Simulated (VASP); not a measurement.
SiO2, 3 atoms in the cell. The structure is trigonal, space group P-3m1 (No. 164). Conventional cell: a = 2.686 Å, b = 2.686 Å, c = 4.600 Å, α = 90.00°, β = 90.00°, γ = 120.00°. Si (site symmetry -3m) has 6 O at 1.80 Å within 2.4 Å. O (site symmetry 3m) has 3 Si at 1.80 Å and 3 O at 2.40 Å within 2.4 Å. 

```yaml
Program: VASP 6.6.1
Task: single point
Functional: PBE
Dispersion: D3(BJ)
Potentials_or_basis: VASP PAW PBE potentials, release 64 (Si, O)
Cutoff: 600 eV
k_mesh: 12 × 12 × 6
Occupations: gaussian, width 0.02 eV
Spin: no spin polarisation
Dipole_correction: no
Further_INCAR_settings: ALGO = Normal; EDIFF = 1e-06; NBANDS = 15
```

Potentials or basis: VASP PAW PBE potentials, release 64 (Si, O).

Command:

```bash
$ cat potpaw_PBE.64/Si/POTCAR potpaw_PBE.64/O/POTCAR > POTCAR
$ mpirun -np 1 vasp_std > vasp.out
```

Hardware: 1 thread of Intel Xeon 8481C, on a shared host.

**Question.** How long does it take, and how much memory?

**Answer.** It took 22 s on 1 thread of Intel Xeon 8481C, with other jobs on the host, peak memory 0.2 GiB. Counts: scf iterations 12, k points 100.
